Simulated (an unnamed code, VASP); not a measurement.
One calculation of In4SbAs3, two programs

```
In Sb As
1.0
    -3.14884    3.14884    6.28704
     3.14884   -3.14884    6.28704
     3.14884    3.14884   -6.28704
In Sb As
4 1 3
Cartesian
  -1.5073 1.5073 7.9092
  1.5073 -1.5073 7.9092
  1.6415 1.6415 -1.6222
  1.5073 1.5073 4.6648
  0.0000 0.0000 0.0000
  0.0000 3.1488 3.1435
  3.1488 0.0000 3.1435
  0.0000 0.0000 6.2870
```

Alike in both runs: task relaxation of cell and atoms; functional PBE; k mesh 8 × 8 × 8; occupations gaussian, width 0.1 eV; no spin polarisation.

|  | VASP | unnamed code |
| --- | --- | --- |
| version | VASP 6.6.1 | unnamed code |
| potentials or method | VASP PAW PBE potentials, release 64 (In_d, Sb, As) | scalar-relativistic, plane waves, PAW |
| plane-wave cutoff (eV) | 600 | 420 |
| valence electrons in the cell | 72 | 112 |

The unnamed code gave:

```
gap on the k mesh at the Fermi level, each at its own relaxed structure (eV)  : none
relaxed volume (Å³/atom)                                                      : 31.22
relaxed length of the cell vector where the two differ most in proportion (Å) : 7.709
```

**Question.** Which values does VASP return?

**Answer.** gap on the k mesh at the Fermi level, each at its own relaxed structure (eV): none; relaxed volume (Å³/atom): 31.25; relaxed length of the cell vector where the two differ most in proportion (Å): 7.711.

A gap of «none» marks a metal or a gap that the smearing closes. VASP's potentials hold 72 valence electrons a cell and the unnamed code's 112, so a difference there can come from the potentials and not from the codes.

Neither program's run includes spin-orbit coupling.

Time and hardware:

- unnamed code: 6.7 min of wall time on 1 thread of an Intel Xeon at 2.7 GHz, started by `dft run input.yaml --threads 1 --pin off --max-ram 2560MiB --backend cpu --events-out ev --progress --plain --runs-dir out`.

Each run was timed once on a shared host, so it is rough. The unnamed code's time covers its whole relaxation, of 4 steps. The unnamed code was a development build. These times show the scale of the cost.
